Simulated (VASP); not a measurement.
# ZnS (P1) in VASP: single point with LDA

Aim: the single point of ZnS with LDA.

All numbers are computed with VASP 6.6.1; they aren't measurements. Logs are shortened: lines on timing, memory, paths and dates and some standing lists are left out, and cuts for length are marked.

### Step 1. The cell of the first run

The typed cell holds 8 atoms: a = 3.811 Å, b = 7.622 Å, c = 6.234 Å, α = 90.00°, β = 90.00°, γ = 120.00°.

### Step 2. Single point, LDA

The input, INCAR:

```
  PREC = Accurate
  ENCUT = 400
  EDIFF = 1E-6
  ISMEAR = 0
  SIGMA = 0.01
  LREAL = F
  LASPH = T
  NELM = 120
  ALGO = Normal
  ISIF = 2
  LWAVE = F
  LCHARG = F
  NBANDS = 46
  GGA_COMPAT = F
```

The input, KPOINTS:

```
Automatic mesh
0
Gamma
  2 2 1
```

The input, POSCAR:

```
ZnS
1.0
    3.8110000000      0.0000000000      0.0000000000
   -3.8110000000      6.6008456200      0.0000000000
    0.0000000000      0.0000000000      6.2340000000
Zn S
4 4
Direct
    0.3059964266      0.3211989981      0.0102037215
    0.6973854317      0.1757861139      0.5017776708
    0.3307909478      0.8415912627      0.0093288418
    0.6555268351      0.6575396926      0.5013026949
    0.3502422943      0.3313884502      0.3767757459
    0.6585405869      0.1655933289      0.8752297081
    0.3381540937      0.8341123724      0.3842805582
    0.6543162000      0.6633503118      0.8896385948
```

Potentials or basis: VASP PAW LDA potentials, release 64 (Zn, S).

Command:

```console
$ cat potpaw_LDA.64/Zn/POTCAR potpaw_LDA.64/S/POTCAR > POTCAR
$ mpirun -np 1 vasp_std > vasp.out
```

OUTCAR:

```text
PREC = Accurate
   ENCUT = 400
   EDIFF = 1E-6
   ISMEAR = 0
   LREAL = F
   LASPH = T
   NELM = 120
   ISIF = 2

 ion  position               nearest neighbor table
   1  0.306  0.321  0.010-   5 2.29   6 2.30   6 2.35   8 2.38
   2  0.697  0.176  0.502-   5 2.29   5 2.31   6 2.33   7 2.37
   3  0.331  0.842  0.009-   6 2.30   7 2.34   8 2.36   8 2.37
   4  0.656  0.658  0.501-   5 2.29   7 2.33   7 2.37   8 2.42
   5  0.350  0.331  0.377-   1 2.29   4 2.29   2 2.29   2 2.31
   6  0.659  0.166  0.875-   3 2.30   1 2.30   2 2.33   1 2.35
   7  0.338  0.834  0.384-   4 2.33   3 2.34   4 2.37   2 2.37
   8  0.654  0.663  0.890-   3 2.36   3 2.37   1 2.38   4 2.42

  LATTYP: Found a simple orthorhombic cell.
 ALAT       =     3.8110000000
 B/A-ratio  =     1.6357911309
 C/A-ratio  =     1.7320508056

  Lattice vectors:

 A1 = (  -3.8110000000,   0.0000000000,   0.0000000000)
 A2 = (   0.0000000000,   0.0000000000,   6.2340000000)
 A3 = (   0.0000000000,   6.6008456200,   0.0000000000)

Analysis of symmetry for initial positions (statically):
=====================================================================
 Subroutine PRICEL returns:
 Original cell was already a primitive cell.

 Routine SETGRP: Setting up the symmetry group for a
 simple orthorhombic supercell.

 Subroutine GETGRP returns: Found  1 space group operations
 (whereof  1 operations were pure point group operations)
 out of a pool of  8 trial point group operations.

The static configuration has the point symmetry C_1 .

Analysis of symmetry for dynamics (positions and initial velocities):
=====================================================================
 Subroutine PRICEL returns:
 Original cell was already a primitive cell.

 Routine SETGRP: Setting up the symmetry group for a
 simple orthorhombic supercell.

 Subroutine GETGRP returns: Found  1 space group operations
 (whereof  1 operations were pure point group operations)
 out of a pool of  8 trial point group operations.

The dynamic configuration has the point symmetry C_1 .

 Subroutine INISYM returns: Found  1 space group operations
 (whereof  1 operations are pure point group operations),
 and found     1 'primitive' translations

----------------------------------------------------------------------------------------

                                     Primitive cell

  volume of cell :     156.8214

  direct lattice vectors                    reciprocal lattice vectors
     3.811000000  0.000000000  0.000000000     0.262398321  0.151495741  0.000000000
    -3.811000000  6.600845620  0.000000000     0.000000000  0.151495741  0.000000000
     0.000000000  0.000000000  6.234000000     0.000000000  0.000000000  0.160410651

  length of vectors
     3.811000000  7.621999993  6.234000000     0.302991482  0.151495741  0.160410651

  position of ions in fractional coordinates (direct lattice)
     0.305996427  0.321198998  0.010203721
     0.697385432  0.175786114  0.501777671
     0.330790948  0.841591263  0.009328842
     0.655526835  0.657539693  0.501302695
     0.350242294  0.331388450  0.376775746
     0.658540587  0.165593329  0.875229708
     0.338154094  0.834112372  0.384280558
     0.654316200  0.663350312  0.889638595

  ion indices of the primitive-cell ions
   primitive index   ion index
                 1           1
                 2           2
                 3           3
                 4           4
                 5           5
                 6           6
                 7           7
                 8           8

----------------------------------------------------------------------------------------

 KPOINTS: Automatic mesh

Automatic generation of k-mesh.
 Grid dimensions read from file:
 generate k-points for:    2    2    1

 Generating k-lattice:

  Cartesian coordinates                     Fractional coordinates (reciprocal lattice)
     0.131199160  0.075747871  0.000000000     0.500000000  0.000000000  0.000000000
     0.000000000  0.075747871  0.000000000     0.000000000  0.500000000  0.000000000
     0.000000000  0.000000000  0.160410651     0.000000000  0.000000000  1.000000000

  Length of vectors
     0.151495741  0.075747871  0.160410651

  Shift w.r.t. Gamma in fractional coordinates (k-lattice)
     0.000000000  0.000000000  0.000000000

 Subroutine IBZKPT returns following result:
 ===========================================

 Found      4 irreducible k-points:

 Following reciprocal coordinates:
            Coordinates               Weight
  0.000000  0.000000  0.000000      1.000000
  0.500000  0.000000  0.000000      1.000000
  0.000000  0.500000  0.000000      1.000000
  0.500000  0.500000  0.000000      1.000000
   k-points           NKPTS =      4   k-points in BZ     NKDIM =      4   number of bands    NBANDS=     46
   number of dos      NEDOS =    301   number of ions     NIONS =      8
   total plane-waves  NPLWV =  58800
   dimension x,y,z NGX =    28 NGY =   50 NGZ =   42
   dimension x,y,z NGXF=    56 NGYF=  100 NGZF=   84
   ions per type =               4   4
   NGX,Y,Z   is equivalent  to a cutoff of  12.21, 10.91, 11.20 a.u.
   NGXF,Y,Z  is equivalent  to a cutoff of  24.43, 21.81, 22.40 a.u.
 SYSTEM =  unknown system
   PREC   = accura    normal or accurate (medium, high low for compatibility)
   ISTART =      0    job   : 0-new  1-cont  2-samecut
   ICHARG =      2    charge: 1-file 2-atom 10-const
   ISPIN  =      1    spin polarized calculation?
   LNONCOLLINEAR =      F non collinear calculations
   LSORBIT =      F    spin-orbit coupling
   LASPH  =      T    aspherical Exc in radial PAW
   ENCUT  =  400.0 eV  29.40 Ry    5.42 a.u.   6.21 12.43 10.17*2*pi/ulx,y,z
   NELM   =    120;   NELMIN=  2; NELMDL= -5     # of ELM steps
   EDIFF  = 0.1E-05   stopping-criterion for ELM
   LREAL  =      F    real-space projection
[... 7 lines left out ...]
   TEBEG  =    0.0;   TEEND  =   0.0 temperature during run
   PSTRESS=    0.0 pullay stress
   NELECT =      72.0000    total number of electrons
   NUPDOWN=      -1.0000    fix difference up-down
   EMIN   =  10.00;   EMAX   =-10.00  energy-range for DOS
   EFERMI =   0.00;   METHOD = LEGACY
   ISMEAR =     0;   SIGMA  =   0.01  broadening in eV -4-tet -1-fermi 0-gaus
   EFERMI_NEDOS =   21; number of points for ismear=-14 and -15
   IALGO  =     38    algorithm
   IMIX   =      4    mixing-type and parameters
     AMIX     =   0.40;   BMIX     =  1.00
     AMIX_MAG =   1.60;   BMIX_MAG =  1.00
  volume/ion in A,a.u.               =      19.60       132.29
  Fermi-wavevector in a.u.,A,eV,Ry     =   1.262943  2.386617 21.701647  1.595026
  Thomas-Fermi vector in A             =   2.396326
   LORBIT       =      0    0 simple, 1 ext, 2 COOP (PROOUT), +10 PAW based schemes
   GGA     = CA    functional components
   LHFCALC =     F    Hartree Fock is set to
   AEXX    =    0.0000 exact exchange contribution
   IVDW    =     0    specifies the selected vdW correction
   LEPSILON=     F    determine dielectric tensor
   LRPA    =     F    only Hartree local field effects (RPA)
 non-spin polarized calculation
 Gauss-broadening in eV      SIGMA  =   0.01
  energy-cutoff  :      400.00
  volume of cell :      156.82
 maximum number of plane-waves:      2866
 NGX is ok and might be reduce to    28

 number of electron      71.9999971 magnetization

 Free energy of the ion-electron system (eV)
  ---------------------------------------------------
  ext. energy  EPLUGINS =         0.00000000
  ---------------------------------------------------
  free energy    TOTEN  =       -32.12388433 eV

  energy without entropy =      -32.12388433  energy(sigma->0) =      -32.12388433

 E-fermi :   2.1469     XC(G=0): -10.0552

 val. band max:        2.0901629679   @ k =   0.0000   0.0000   0.0000
 cond. band min:       3.9853215161   @ k =   0.0000   0.0000   0.0000
 fundamental gap:      1.8951585482
 Fermi energy:         2.1469229248

 k-point     1 :       0.0000    0.0000    0.0000
  band No.  band energies     occupation
      1     -11.2100      2.00000
      2     -10.2848      2.00000
      3     -10.1314      2.00000
      4      -9.6727      2.00000
      5      -4.6678      2.00000
      6      -4.6574      2.00000
[... 38 lines left out ...]
     45       8.7606      0.00000
     46       9.3037      0.00000

 k-point     2 :       0.5000    0.0000    0.0000
  band No.  band energies     occupation
      1     -10.3935      2.00000
      2     -10.2332      2.00000
      3      -9.7886      2.00000
      4      -9.5980      2.00000
      5      -4.6017      2.00000
      6      -4.5876      2.00000
[... 38 lines left out ...]
     45       9.2233      0.00000
     46       9.4158      0.00000

 k-point     3 :       0.0000    0.5000    0.0000
  band No.  band energies     occupation
      1     -10.9864      2.00000
      2     -10.5533      2.00000
      3     -10.1338      2.00000
      4      -9.7077      2.00000
      5      -4.6635      2.00000
      6      -4.6477      2.00000
[... 38 lines left out ...]
     45       8.7449      0.00000
     46       9.0385      0.00000

 k-point     4 :       0.5000    0.5000    0.0000
  band No.  band energies     occupation
      1     -10.4047      2.00000
      2     -10.2497      2.00000
      3      -9.7821      2.00000
      4      -9.5976      2.00000
      5      -4.5767      2.00000
      6      -4.5661      2.00000
[... 38 lines left out ...]
     45       9.1255      0.00000
     46       9.3077      0.00000

------------------------ aborting loop because EDIFF is reached ----------------------------------------

  FORCE on cell =-STRESS in cart. coord.  units (eV):
  Direction    XX          YY          ZZ          XY          YZ          ZX
  --------------------------------------------------------------------------------------
  -------------------------------------------------------------------------------------
  Total        1.1018606     -2.5928116     -9.5022389     -0.1125239     -0.0455173      0.1836499
  in kB       11.2572395    -26.4896503    -97.0803209     -1.1496082     -0.4650311      1.8762729
  external PRESSURE =     -37.4375772 kB  Pullay stress =       0.0000000 kB

 VOLUME and BASIS-vectors are now :
 -----------------------------------------------------------------------------
  energy-cutoff  :      400.00
  volume of cell :      156.82
      direct lattice vectors                 reciprocal lattice vectors
     3.811000000  0.000000000  0.000000000     0.262398321  0.151495741  0.000000000
    -3.811000000  6.600845620  0.000000000     0.000000000  0.151495741  0.000000000
     0.000000000  0.000000000  6.234000000     0.000000000  0.000000000  0.160410651

 POSITION                                       TOTAL-FORCE (eV/Angst)
 -----------------------------------------------------------------------------------
     -0.05794      2.12018      0.06361         0.184439      0.566983     -0.374567
      1.98782      1.16034      3.12808        -0.095514     -0.619463      0.032804
     -1.94666      5.55521      0.05816         0.054276     -0.427751     -0.119421
     -0.00767      4.34032      3.12512         0.098692      0.398577      0.308239
      0.07185      2.18744      2.34882        -0.069451      0.068317      0.203233
      1.87862      1.09306      5.45618        -0.073514     -0.007386      0.137998
     -1.89010      5.50585      2.39560        -0.107424      0.179099      0.074351
     -0.03443      4.37867      5.54601         0.008496     -0.158376     -0.262638
 -----------------------------------------------------------------------------------
    total drift:                               -0.001190      0.000582     -0.000343

  FREE ENERGIE OF THE ION-ELECTRON SYSTEM (eV)
  ---------------------------------------------------
  free  energy   TOTEN  =       -32.1238843283 eV

  energy  without entropy=      -32.1238843283  energy(sigma->0) =      -32.12388433
```

Run time: 38 s. Hardware: 1 thread of Intel Xeon 8259CL, shared host; peak memory 0.18 GiB.

What came out:

- Free energy: -32.1239 eV
- Pressure: -3.7 GPa
- Largest force: 0.704 eV/Å
- Band gap on the k mesh: 1.90 eV

Forces on the atoms (eV/Å):
```
Zn   0.184  0.567 -0.375
Zn  -0.096 -0.619  0.033
Zn   0.054 -0.428 -0.119
Zn   0.099  0.399  0.308
S   -0.069  0.068  0.203
S   -0.074 -0.007  0.138
S   -0.107  0.179  0.074
S    0.008 -0.158 -0.263
```

Caveat: the k points lie up to 1.01 Å⁻¹ apart, too coarse for converged energies, forces and pressures.
